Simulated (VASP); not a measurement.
# AsIr: single point with PBEsol

AsIr:

```
CELL_PARAMETERS angstrom
2.91620 0.00000 0.00000
0.00000 2.91620 0.00000
0.00000 0.00000 7.75431
ATOMIC_POSITIONS crystal
Ir 0.00000 0.51715 0.00000
Ir 0.50000 0.00000 0.50000
As 0.00000 0.00000 0.25000
As 0.00000 0.00000 0.75000
```

This cell differs from its parent crystal: atom 1 (Ir) moved 0.05 Å along y.

```yaml
Program: VASP 6.6.1
Task: single point
Functional: PBEsol
Potentials_or_basis: VASP PAW PBE potentials, release 64 (Ir, As)
Cutoff: 520 eV
k_mesh: 8 × 8 × 8
Occupations: gaussian, width 0.05 eV
Spin: no spin polarisation
```

```json
{"Pressure": "1.0 GPa", "Largest force": "0.424 eV/Å", "Band gap on the k mesh": "zero (band 14 reaches 8.64 eV, above the bottom of band 15 at 7.24 eV)"}
```

Forces in eV/Å, atoms in the order of the input:
```
Ir   0.000 -0.424  0.000
Ir   0.000  0.051  0.000
As   0.000  0.187  0.029
As   0.000  0.187 -0.029
```

Stress tensor (GPa, compression positive):
```
0.74 0.00 0.00
0.00 0.76 0.00
0.00 0.00 1.53
```

Levels at points of the mesh, in eV from the Fermi level:
```
           k point  band 11  band 12  band 13  band 14  band 15  band 16  band 17  band 18
(0.00, 0.00, 0.00)    -1.61    -1.60    -0.17    -0.16     2.04     2.04     3.19     5.63
(0.50, 0.00, 0.00)    -1.85    -1.62    -1.41    -1.14     1.48     1.62     3.78     4.35
(0.00, 0.50, 0.00)    -1.85    -1.62    -1.42    -1.14     1.48     1.62     3.77     4.34
(0.50, 0.50, 0.00)    -2.87    -2.35     0.72     0.72     0.77     1.11     1.85     1.85
(0.00, 0.00, 0.50)    -1.94    -1.93    -0.17    -0.16     3.37     3.38     4.00     4.03
(0.50, 0.00, 0.50)    -1.89    -1.63    -1.13     0.81     0.91     1.24     3.31     3.82
(0.00, 0.50, 0.50)    -1.89    -1.63    -1.13     0.80     0.91     1.25     3.31     3.80
(0.50, 0.50, 0.50)    -2.16    -2.16     0.59     0.59     1.14     1.14     2.58     2.59
```

Run time: 2.7 min on 1 thread of Intel(R) Xeon(R) Platinum 8259CL CPU @ 2.50GHz (Skylake/Cascade Lake), on a shared host, peak memory 0.3 GiB.

Caveat: the cell differs from its parent crystal (atom 1 (Ir) moved 0.05 Å along y); the PAW data sets were made with another functional, which shifts forces and pressure a little; spin-orbit coupling is left out, which moves the levels of the heavy elements.
